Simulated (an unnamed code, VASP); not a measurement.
# MgSe in VASP and in the unnamed code

```xyz
2
Lattice="-0.0238 2.9800 3.0038 2.9800 -0.0238 3.0038 2.9562 2.9562 0.0000" Properties=species:S:1:pos:R:3 pbc="T T T"
Mg    0.0000    0.0000   -0.0084
Se    1.4781    1.4781    1.5103
```

Change from the starting cell: strained cell.

Alike in both runs: functional r2SCAN; k mesh 6 × 6 × 6; occupations gaussian, width 0.02 eV; no spin polarisation.

The unnamed code relaxed the structure, and its values are those at the end. VASP's run is a single point on that final structure, the one shown.

|  | VASP | unnamed code |
| --- | --- | --- |
| version | VASP 6.6.1 | unnamed code |
| potentials or method | VASP PAW PBE potentials, release 64 (Mg, Se) | scalar-relativistic, plane waves, PAW |
| plane-wave cutoff (eV) | 660 | 500 |
| valence electrons in the cell | 8 | 26 |

```csv
,VASP,unnamed code,unnamed code less VASP
gap on the k mesh at the Fermi level (eV),3.19,3.21,+0.018
least direct gap on the mesh (eV),3.19,3.21,+0.018
pressure (GPa),-0.9,-0.7,+0.23
```

VASP's potentials were made for PBE, not for r2SCAN. VASP's potentials hold 8 valence electrons a cell and the unnamed code's 26, so a difference there can come from the potentials and not from the codes. The unnamed code's warnings: stress scf threshold loose.

Run times:

|  | VASP | unnamed code |
| --- | --- | --- |
| wall time | not given | 14 s |
| run on | 1 core | 3 threads |
| processor | Intel Xeon 8259CL | Intel Xeon at 2.3 GHz |
| launch command | `mpirun -np 1 vasp_std > vasp.out` | `dft run input.yaml --threads 3 --pin off --max-ram 6144MiB --backend cpu --events-out ev --progress --plain --runs-dir out` |

Each run was timed once on a shared host, so it is rough. The unnamed code's time covers its whole relaxation, of 4 steps. The unnamed code was a development build. These times show the scale of the cost.
